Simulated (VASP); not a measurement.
W, 5 atoms in the cell. The cell holds a slab with vacuum, 5 atoms: a = 2.732 Å, b = 2.732 Å, c = 23.922 Å, α = 90.00°, β = 90.00°, γ = 109.47°. 

| Item | Value |
| --- | --- |
| Program | VASP 6.6.1 |
| Task | single point |
| Functional | r2SCAN |
| Potentials or basis | VASP PAW PBE potentials, release 64 (W_sv) |
| Cutoff | 520 eV |
| k mesh | 13 × 13 × 1 |
| Occupations | gaussian, width 0.1 eV |
| Spin | no spin polarisation |
| Dipole correction | yes |
| Further INCAR settings | ALGO = Normal; EDIFF = 1e-06; NBANDS = 43 |

Potentials or basis: VASP PAW PBE potentials, release 64 (W_sv).

Run with:

```sh
$ cat potpaw_PBE.64/W_sv/POTCAR > POTCAR
$ cp INCAR.step1 INCAR
$ mpirun -np 1 vasp_std > vasp.out
$ cp INCAR.step2 INCAR
$ mpirun -np 1 vasp_std > vasp.out
```

Hardware: 1 thread of AMD EPYC (Zen 3) (shared host).

How long does it take, and how much memory?

Wall time 39 min on 1 thread of AMD EPYC (Zen 3) (shared host), peak memory 0.41 GiB. Counts: k points 49.
